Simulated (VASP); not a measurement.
Write the native input for VASP 6.6.1 that does the following.

| Item | Value |
| --- | --- |
| Task | single point |
| Functional | PBE |
| Potentials or basis | VASP PAW PBE potentials, release 64 (Lu, Al, N) |
| Cutoff | 600 eV |
| k mesh | 3 × 3 × 3 |
| Occupations | gaussian, width 0.15 eV |
| Spin | no spin polarisation |
| Dipole correction | no |
| Further INCAR settings | ALGO = Normal; EDIFF = 1e-06; NBANDS = 59 |

The structure of Lu3AlN4 lies in POSCAR:

```
Lu3AlN4
1.0
    0.0000000000      4.3742317649      4.3742317649
    4.3742317649      0.0000000000      4.3742317649
    4.3742317649      4.3742317649      0.0000000000
Lu Al N
3 1 4
Direct
    0.2500000000      0.2500000000      0.2500000000
    0.5000000000      0.5000000000      0.5000000000
    0.0000000000      0.0000000000      0.0000000000
    0.7500000000      0.7500000000      0.7500000000
    0.8666506540      0.8666506540      0.8666506540
    0.8666506540      0.8666506540      0.4000480380
    0.8666506540      0.4000480380      0.8666506540
    0.4000480380      0.8666506540      0.8666506540
```

The cell was generated, and may not be a known phase.

These files were run (other wordings do the same):

INCAR

```
SYSTEM = Lu3AlN4
PREC = Accurate ; ENCUT = 600
EDIFF = 1E-6 ; ISMEAR = 0
SIGMA = 0.15 ; LREAL = .False.
LASPH = .True. ; NELM = 120
ALGO = Normal ; ISIF = 2
LWAVE = .False. ; LCHARG = .True.
GGA = PE ; LELF = .True.
LVHAR = .True. ; NBANDS = 59
GGA_COMPAT = .False.
```

KPOINTS

```
regular mesh
0
Gamma
  3 3 3
  0 0 0
```

Potentials or basis: VASP PAW PBE potentials, release 64 (Lu, Al, N).

The run is started by

```bash
$ cat potpaw_PBE.64/Lu/POTCAR potpaw_PBE.64/Al/POTCAR potpaw_PBE.64/N/POTCAR > POTCAR
$ mpirun -np 1 vasp_std > vasp.out
```

It gave:

```
Pressure               : 0.6 GPa
Largest force          : 0.159 eV/Å
Band gap on the k mesh : zero (bands 49 and 50 overlap by 0.33 eV)
```

Caveat: the k points lie up to 0.41 Å⁻¹ apart; semilocal functionals underestimate gaps, and a narrow one can read as zero; spin-orbit coupling is left out, which moves the levels of the heavy elements.

Run time: 2.4 min on 1 thread of Intel(R) Xeon(R) Processor (Emerald Rapids), with other jobs on the host, peak memory 0.37 GiB.
